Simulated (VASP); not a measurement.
# Ba2ScCuO4 (P4/mmm) in VASP: relaxation of cell and atoms with LDA

Aim: the relaxation of cell and atoms of Ba2ScCuO4 with LDA.

All numbers are computed with VASP 6.6.1; they aren't measurements. Logs are shortened: lines on timing, memory, paths and dates and some standing lists are left out, and cuts for length are marked.

### Step 1. The cell of the first run

Symmetry: P4/mmm, No. 123, tetragonal system. The conventional cell has a = 4.177 Å, b = 4.177 Å, c = 8.079 Å, α = 90.00°, β = 90.00°, γ = 90.00°. Ba (site symmetry 4mm) has 8 O at 2.81 to 2.97 Å and 4 Sc at 3.50 Å and 4 Cu at 3.66 Å and 1 Ba at 3.75 Å within 3.8 Å. Within 2.8 Å of Sc (site symmetry 4/mmm) lie 6 O at 2.09 to 2.22 Å. Within 2.4 Å of Cu (site symmetry 4/mmm) lie 2 O at 1.82 Å. Within 3.1 Å of O (site symmetry mmm) lie 2 Sc at 2.09 Å and 4 Ba at 2.81 Å and 8 O at 2.95 to 3.05 Å. O (site symmetry 4mm) has 1 Cu at 1.82 Å and 1 Sc at 2.22 Å within 2.4 Å.

### Step 2. Relaxation of cell and atoms, LDA

Contents of INCAR:

```
SYSTEM = Ba2ScCuO4
PREC     = Accurate       ! precision mode
ENCUT    = 820            ! plane-wave cutoff, eV
EDIFF    = 1E-7           ! SCF threshold, eV
ISMEAR   = 0              ! smearing method
SIGMA    = 0.01           ! smearing width, eV
LREAL    = .FALSE.        ! projectors in reciprocal space
LASPH    = .TRUE.         ! aspherical terms in the spheres
NELM     = 120            ! most SCF steps
ALGO     = Normal         ! electronic algorithm
ISIF     = 3              ! what is computed and relaxed
LWAVE    = .FALSE.        ! write WAVECAR
LCHARG   = .FALSE.        ! write CHGCAR
GGA      = CA             ! functional
IBRION   = 2              ! ionic algorithm
NSW      = 80             ! ionic steps
EDIFFG   = -0.01          ! ionic threshold
GGA_COMPAT= .FALSE.      
NELMIN   = 4
```

Contents of KPOINTS:

```
Automatic mesh
0
G
  3 3 2
  0 0 0
```

Contents of POSCAR:

```
Ba2ScCuO4
1.0
    4.1769600000      0.0000000000      0.0000000000
    0.0000000000      4.1769600000      0.0000000000
    0.0000000000      0.0000000000      8.0788600000
Ba Sc Cu O
2 1 1 4
Direct
    0.5000000000      0.5000000000      0.7679800000
    0.5000000000      0.5000000000      0.2320200000
    0.0000000000      0.0000000000      0.0000000000
    0.0000000000      0.0000000000      0.5000000000
    0.0000000000      0.5000000000      0.0000000000
    0.5000000000      0.0000000000      0.0000000000
    0.0000000000      0.0000000000      0.7246700000
    0.0000000000      0.0000000000      0.2753300000
```

Potentials or basis: VASP PAW LDA potentials, release 64 (Ba_sv, Sc_sv, Cu_sv_GW, O).

Command:

```
> cat potpaw_LDA.64/Ba_sv/POTCAR potpaw_LDA.64/Sc_sv/POTCAR potpaw_LDA.64/Cu_sv_GW/POTCAR potpaw_LDA.64/O/POTCAR > POTCAR
> mpirun -np 1 vasp_std > vasp.out
```

OUTCAR:

```text
SYSTEM = Ba2ScCuO4
   PREC = Accurate
   ENCUT = 820
   EDIFF = 1E-7
   ISMEAR = 0
   LREAL = .FALSE.
   LASPH = .TRUE.
   NELM = 120
   ISIF = 3
   GGA = CA
   IBRION = 2
   NSW = 80
   EDIFFG = -0.01
   NELMIN = 4

 ion  position               nearest neighbor table
   1  0.500  0.500  0.768-   5 2.81   6 2.81   6 2.81   5 2.81   7 2.97   7 2.97   7 2.97   7 2.97
                             3 3.50   3 3.50   3 3.50   3 3.50   4 3.66   4 3.66   4 3.66   4 3.66
   2  0.500  0.500  0.232-   5 2.81   6 2.81   6 2.81   5 2.81   8 2.97   8 2.97   8 2.97   8 2.97
                             3 3.50   3 3.50   3 3.50   3 3.50   4 3.66   4 3.66   4 3.66   4 3.66
   3  0.000  0.000  0.000-   5 2.09   6 2.09   5 2.09   6 2.09   7 2.22   8 2.22   1 3.50   2 3.50
                             1 3.50   1 3.50   2 3.50   2 3.50   1 3.50   2 3.50
   4  0.000  0.000  0.500-   7 1.82   8 1.82   1 3.66   2 3.66   1 3.66   2 3.66   1 3.66   2 3.66
                             1 3.66   2 3.66
   5  0.000  0.500  0.000-   3 2.09   3 2.09   1 2.81   2 2.81   1 2.81   2 2.81
   6  0.500  0.000  0.000-   3 2.09   3 2.09   1 2.81   1 2.81   2 2.81   2 2.81
   7  0.000  0.000  0.725-   4 1.82   3 2.22   1 2.97   1 2.97   1 2.97   1 2.97
   8  0.000  0.000  0.275-   4 1.82   3 2.22   2 2.97   2 2.97   2 2.97   2 2.97

  LATTYP: Found a simple tetragonal cell.
 ALAT       =     4.1769600000
 C/A-ratio  =     1.9341482801

  Lattice vectors:

 A1 = (   4.1769600000,   0.0000000000,   0.0000000000)
 A2 = (   0.0000000000,   4.1769600000,   0.0000000000)
 A3 = (   0.0000000000,   0.0000000000,   8.0788600000)

Analysis of symmetry for initial positions (statically):
=====================================================================
 Subroutine PRICEL returns:
 Original cell was already a primitive cell.

 Routine SETGRP: Setting up the symmetry group for a
 simple tetragonal supercell.

 Subroutine GETGRP returns: Found 16 space group operations
 (whereof 16 operations were pure point group operations)
 out of a pool of 16 trial point group operations.

The static configuration has the point symmetry D_4h.

Analysis of symmetry for dynamics (positions and initial velocities):
=====================================================================
 Subroutine PRICEL returns:
 Original cell was already a primitive cell.

 Routine SETGRP: Setting up the symmetry group for a
 simple tetragonal supercell.

 Subroutine GETGRP returns: Found 16 space group operations
 (whereof 16 operations were pure point group operations)
 out of a pool of 16 trial point group operations.

The dynamic configuration has the point symmetry D_4h.

 Subroutine INISYM returns: Found 16 space group operations
 (whereof 16 operations are pure point group operations),
 and found     1 'primitive' translations

----------------------------------------------------------------------------------------

                                     Primitive cell

  volume of cell :     140.9518

  direct lattice vectors                    reciprocal lattice vectors
     4.176960000  0.000000000  0.000000000     0.239408565  0.000000000  0.000000000
     0.000000000  4.176960000  0.000000000     0.000000000  0.239408565  0.000000000
     0.000000000  0.000000000  8.078860000     0.000000000  0.000000000  0.123779840

  length of vectors
     4.176960000  4.176960000  8.078860000     0.239408565  0.239408565  0.123779840

  position of ions in fractional coordinates (direct lattice)
     0.500000000  0.500000000  0.767980000
     0.500000000  0.500000000  0.232020000
     0.000000000  0.000000000  0.000000000
     0.000000000  0.000000000  0.500000000
     0.000000000  0.500000000  0.000000000
     0.500000000  0.000000000  0.000000000
     0.000000000  0.000000000  0.724670000
     0.000000000  0.000000000  0.275330000

  ion indices of the primitive-cell ions
   primitive index   ion index
                 1           1
                 2           2
                 3           3
                 4           4
                 5           5
                 6           6
                 7           7
                 8           8

----------------------------------------------------------------------------------------

 KPOINTS: Automatic mesh

Automatic generation of k-mesh.
 Grid dimensions read from file:
 generate k-points for:    3    3    2

 Generating k-lattice:

  Cartesian coordinates                     Fractional coordinates (reciprocal lattice)
     0.079802855  0.000000000  0.000000000     0.333333333  0.000000000  0.000000000
     0.000000000  0.079802855  0.000000000     0.000000000  0.333333333  0.000000000
     0.000000000  0.000000000  0.061889920     0.000000000  0.000000000  0.500000000

  Length of vectors
     0.079802855  0.079802855  0.061889920

  Shift w.r.t. Gamma in fractional coordinates (k-lattice)
     0.000000000  0.000000000  0.000000000

 Subroutine IBZKPT returns following result:
 ===========================================

 Found      6 irreducible k-points:

 Following reciprocal coordinates:
            Coordinates               Weight
  0.000000  0.000000  0.000000      1.000000
  0.333333  0.000000  0.000000      4.000000
  0.333333  0.333333  0.000000      4.000000
  0.000000  0.000000  0.500000      1.000000
  0.333333  0.000000  0.500000      4.000000
  0.333333  0.333333  0.500000      4.000000
   k-points           NKPTS =      6   k-points in BZ     NKDIM =      6   number of bands    NBANDS=     44
   number of dos      NEDOS =    301   number of ions     NIONS =      8
   total plane-waves  NPLWV = 128000
   dimension x,y,z NGX =    40 NGY =   40 NGZ =   80
   dimension x,y,z NGXF=    80 NGYF=   80 NGZF=  160
   ions per type =               2   1   1   4
   NGX,Y,Z   is equivalent  to a cutoff of  15.92, 15.92, 16.46 a.u.
   NGXF,Y,Z  is equivalent  to a cutoff of  31.84, 31.84, 32.92 a.u.
 SYSTEM =  Ba2ScCuO4
   PREC   = accura    normal or accurate (medium, high low for compatibility)
   ISTART =      0    job   : 0-new  1-cont  2-samecut
   ICHARG =      2    charge: 1-file 2-atom 10-const
   ISPIN  =      1    spin polarized calculation?
   LNONCOLLINEAR =      F non collinear calculations
   LSORBIT =      F    spin-orbit coupling
   LASPH  =      T    aspherical Exc in radial PAW
   ENCUT  =  820.0 eV  60.27 Ry    7.76 a.u.   9.75  9.75 18.86*2*pi/ulx,y,z
   NELM   =    120;   NELMIN=  4; NELMDL= -5     # of ELM steps
   EDIFF  = 0.1E-06   stopping-criterion for ELM
   LREAL  =      F    real-space projection
   EDIFFG = -.1E-01   stopping-criterion for IOM
   NSW    =     80    number of steps for IOM
   IBRION =      2    ionic relax: 0-MD 1-quasi-New 2-CG
   NFREE  =      1    steps in history (QN), initial steepest desc. (CG)
   ISIF   =      3    stress and relaxation
   ISYM   =      2    0-nonsym 1-usesym 2-fastsym
   POTIM  = 0.5000    time-step for ionic-motion
   TEBEG  =    0.0;   TEEND  =   0.0 temperature during run
   PSTRESS=    0.0 pullay stress
   NELECT =      74.0000    total number of electrons
   NUPDOWN=      -1.0000    fix difference up-down
   EMIN   =  10.00;   EMAX   =-10.00  energy-range for DOS
   EFERMI =   0.00;   METHOD = LEGACY
   ISMEAR =     0;   SIGMA  =   0.01  broadening in eV -4-tet -1-fermi 0-gaus
   EFERMI_NEDOS =   21; number of points for ismear=-14 and -15
   IALGO  =     38    algorithm
   IMIX   =      4    mixing-type and parameters
     AMIX     =   0.40;   BMIX     =  1.00
     AMIX_MAG =   1.60;   BMIX_MAG =  1.00
  volume/ion in A,a.u.               =      17.62       118.90
  Fermi-wavevector in a.u.,A,eV,Ry     =   1.320673  2.495709 23.730957  1.744176
  Thomas-Fermi vector in A             =   2.450482
   LORBIT       =      0    0 simple, 1 ext, 2 COOP (PROOUT), +10 PAW based schemes
   GGA     = CA    functional components
   LHFCALC =     F    Hartree Fock is set to
   AEXX    =    0.0000 exact exchange contribution
   IVDW    =     0    specifies the selected vdW correction
   LEPSILON=     F    determine dielectric tensor
   LRPA    =     F    only Hartree local field effects (RPA)
 conjugate gradient relaxation of ions
 non-spin polarized calculation
 Gauss-broadening in eV      SIGMA  =   0.01
  energy-cutoff  :      820.00
  volume of cell :      140.95
 maximum number of plane-waves:      7534
 NGX is ok and might be reduce to    40

--------------------------------------- Ionic step        1  -------------------------------------------

 number of electron      73.9999988 magnetization

 Free energy of the ion-electron system (eV)
  ---------------------------------------------------
  ext. energy  EPLUGINS =         0.00000000
  ---------------------------------------------------
  free energy    TOTEN  =       -59.76741101 eV

  energy without entropy =      -59.76741101  energy(sigma->0) =      -59.76741101

------------------------ aborting loop because EDIFF is reached ----------------------------------------

  FORCE on cell =-STRESS in cart. coord.  units (eV):
  Direction    XX          YY          ZZ          XY          YZ          ZX
  --------------------------------------------------------------------------------------
  -------------------------------------------------------------------------------------
  Total       -5.9675208     -5.9675208     -8.0910482      0.0000000      0.0000000     -0.0000000
  in kB      -67.8318731    -67.8318731    -91.9696758      0.0000000      0.0000000     -0.0000000
  external PRESSURE =     -75.8778073 kB  Pullay stress =       0.0000000 kB
[... 107 lines left out ...]
  FREE ENERGIE OF THE ION-ELECTRON SYSTEM (eV)
  ---------------------------------------------------
  free  energy   TOTEN  =       -60.0166773042 eV

  energy  without entropy=      -60.0166773042  energy(sigma->0) =      -60.01667730

[... ionic steps 4 to 10 ...]

--------------------------------------- Ionic step       11  -------------------------------------------

 number of electron      74.0000015 magnetization

------------------------ aborting loop because EDIFF is reached ----------------------------------------

  FORCE on cell =-STRESS in cart. coord.  units (eV):
  Direction    XX          YY          ZZ          XY          YZ          ZX
  --------------------------------------------------------------------------------------
  -------------------------------------------------------------------------------------
  Total       -0.0961998     -0.0961998      0.0345009      0.0000000      0.0000000      0.0000000
  in kB       -1.1795571     -1.1795571      0.4230344      0.0000000      0.0000000      0.0000000
  external PRESSURE =      -0.6453599 kB  Pullay stress =       0.0000000 kB
[... 69 lines left out ...]
  energy  without entropy=      -60.0293796109  energy(sigma->0) =      -60.02937961

--------------------------------------- Ionic step       13  -------------------------------------------

 number of electron      74.0000014 magnetization

 Free energy of the ion-electron system (eV)
  ---------------------------------------------------
  ext. energy  EPLUGINS =         0.00000000
  ---------------------------------------------------
  free energy    TOTEN  =       -60.02942596 eV

  energy without entropy =      -60.02942596  energy(sigma->0) =      -60.02942596

 E-fermi :   2.8135     XC(G=0): -10.7479

 val. band max:        2.6741619676   @ k =   0.0000   0.0000   0.5000
 cond. band min:       4.7261685986   @ k =   0.3333   0.0000   0.0000
 fundamental gap:      2.0520066310
 Fermi energy:         2.8134627712

 k-point     1 :       0.0000    0.0000    0.0000
  band No.  band energies     occupation
      1    -108.0350      2.00000
      2     -66.2163      2.00000
      3     -65.8949      2.00000
      4     -65.8949      2.00000
      5     -44.0309      2.00000
      6     -23.4215      2.00000
[... 306 lines left out ...]
  FREE ENERGIE OF THE ION-ELECTRON SYSTEM (eV)
  ---------------------------------------------------
  free  energy   TOTEN  =       -60.0294259599 eV

  energy  without entropy=      -60.0294259599  energy(sigma->0) =      -60.02942596

 reached required accuracy - stopping structural energy minimisation
```

Run time: 13 min. Hardware: 1 thread of Intel Xeon 6975P-C (Granite Rapids), shared host; peak memory 0.38 GiB.

Results:

```
Free energy                           : -60.0294 eV
Relaxed volume                        : 16.32 Å³/atom
Relaxed cell                          : a = 4.082 Å, b = 4.082 Å, c = 7.835 Å, α = 90.00°, β = 90.00°, γ = 90.00°
Space group after relaxing (to 0.1 Å) : P4/mmm (No. 123)
Energy gained by relaxing             : 32.8 meV/atom
Ionic steps                           : 13
Pressure after relaxing               : 0.0 GPa
Largest force after relaxing          : 0.008 eV/Å
Band gap on the k mesh                : 2.05 eV (least direct gap 2.15 eV)
```

Forces in eV/Å, atoms in the order of the input:
```
Ba   0.000  0.000 -0.004
Ba   0.000  0.000  0.004
Sc   0.000  0.000  0.000
Cu   0.000  0.000  0.000
O    0.000  0.000  0.000
O    0.000  0.000  0.000
O    0.000  0.000 -0.008
O    0.000  0.000  0.008
```

Step by step:
```tsv
step	energy change (eV)	largest force (eV/Å)	pressure (GPa)	volume (Å³)
1	0.0000	0.3958	-7.59	140.95
2	-0.0675	1.3161	7.50	124.60
3	-0.2493	0.4050	-0.38	131.71
4	-0.2492	0.4244	-0.19	131.53
5	-0.2586	0.1534	0.20	130.50
6	-0.2591	0.1582	0.19	130.70
7	-0.2613	0.0565	-0.18	130.89
8	-0.2614	0.0612	-0.35	131.00
9	-0.2615	0.0590	-0.33	130.97
10	-0.2617	0.0593	0.14	130.45
11	-0.2620	0.0092	-0.06	130.67
12	-0.2620	0.0114	-0.04	130.66
13	-0.2620	0.0075	0.01	130.56
```

Final structure:
```xyz
8
Lattice="4.0822 0.0000 0.0000 0.0000 4.0822 0.0000 0.0000 0.0000 7.8346" Properties=species:S:1:pos:R:3 pbc="T T T"
Ba    2.0411    2.0411    6.0022
Ba    2.0411    2.0411    1.8324
Sc    0.0000    0.0000    0.0000
Cu    0.0000    0.0000    3.9173
O     0.0000    2.0411    0.0000
O     2.0411    0.0000    0.0000
O     0.0000    0.0000    5.6811
O     0.0000    0.0000    2.1535
```

Levels at points of the mesh, in eV from the valence-band top:
| k point | band 33 | band 34 | band 35 | band 36 | band 37 | band 38 | band 39 | band 40 | band 41 | band 42 |
| --- | --- | --- | --- | --- | --- | --- | --- | --- | --- | --- |
| (0.00, 0.00, 0.00) | -1.52 | -0.63 | -0.63 | -0.32 | -0.32 | 2.37 | 3.32 | 3.35 | 3.81 | 4.06 |
| (0.00, 0.00, 0.50) | -1.70 | -0.87 | -0.87 | 0.00 | 0.00 | 3.27 | 3.32 | 3.47 | 3.47 | 3.67 |

Caveat: the k points lie up to 0.51 Å⁻¹ apart in the final cell; spin-orbit coupling is left out, which moves the levels of the heavy elements.
